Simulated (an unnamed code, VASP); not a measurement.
**Two plane-wave programs on Sn**

Contents of INCAR:

```
SYSTEM = Sn
ALGO = Normal
EDIFF = 1E-6
ENCUT = 500
GGA = PS
GGA_COMPAT = .False.
ISIF = 2
ISMEAR = 0
LASPH = .True.
LCHARG = .True.
LELF = .True.
LREAL = .False.
LVHAR = .True.
LWAVE = .False.
NBANDS = 36
NELM = 120
PREC = Accurate
SIGMA = 0.15
```

File KPOINTS:

```
k-points
0
Gamma
  14 14 10
  0 0 0
```

POSCAR

```
Sn
1.0
    0.0000000000     -3.2707792798     -3.2707792798
    0.0000000000      3.2707792798     -3.2707792798
    6.5415585596      0.0000000000      0.0000000000
Sn
4
Direct
    0.5000000000      0.5000000000      0.0114651576
    0.0000000000      0.0000000000      0.4885348424
    0.0000000000      0.5000000000      0.2500000000
    0.5000000000      0.0000000000      0.7500000000
```

Input for the unnamed code:

```yaml
crystal:
  lattice:
    - [0.0, -3.2707792798, -3.2707792798]
    - [0.0, 3.2707792798, -3.2707792798]
    - [6.5415585596, 0.0, 0.0]
  atoms:
    - { symbol: Sn, position: [0.5, 0.5, 0.0114651576] }
    - { symbol: Sn, position: [0.0, 0.0, 0.4885348424] }
    - { symbol: Sn, position: [0.0, 0.5, 0.25] }
    - { symbol: Sn, position: [0.5, 0.0, 0.75] }
basis:
  ecutwfc: 420
kpoints:
  mp_grid: { grid: [14, 14, 10] }
hamiltonian:
  xc: pbesol
scf:
  occupations: { method: gaussian, width: 0.15 }
output:
  forces: true
  stress: true
  eigenvalues: true
```

Change from the starting cell: mode 6 (147.0 1/cm) frozen in, largest displacement +0.075 Å.

Alike in both runs: task single point; functional PBEsol; k mesh 14 × 14 × 10; occupations gaussian, width 0.15 eV; no spin polarisation.

|  | VASP | unnamed code |
| --- | --- | --- |
| version | VASP 6.6.1 | unnamed code |
| potentials or method | VASP PAW PBE potentials, release 64 (Sn_d) | scalar-relativistic, plane waves, PAW |
| plane-wave cutoff (eV) | 500 | 420 |
| valence electrons in the cell | 56 | 56 |

The unnamed code gave:

- gap on the k mesh at the Fermi level (eV): none
- pressure (GPa): 0.1
- traceless stress, the component that is largest in VASP (GPa): -0.10
- rms of the force components (eV/Å): 0.288

Task: Estimate VASP's values.

Result: gap on the k mesh at the Fermi level (eV): none; pressure (GPa): 0.0; traceless stress, the component that is largest in VASP (GPa): -0.10; rms of the force components (eV/Å): 0.288.

VASP's potentials were made for PBE, not for PBEsol. Atom by atom the forces differ by 0.000 eV/Å (rms over components). A gap of «none» marks a metal or a gap that the smearing closes.

How long it took:

|  | unnamed code | VASP |
| --- | --- | --- |
| wall time | 22 s | not given |
| run on | 2 threads | 1 core |
| processor | Intel Xeon 6975P-C (Granite Rapids) | Intel Xeon 8259CL |
| launch command | `dft run input.yaml --threads 2 --pin off --max-ram 5120MiB --backend cpu --events-out ev --progress --plain --runs-dir out` | `mpirun -np 1 vasp_std > vasp.out` |

Each time is that of a single run on a shared host, so it is rough. A run may also have computed things that aren't shown. The unnamed code was a development build. These times show the scale of the cost.
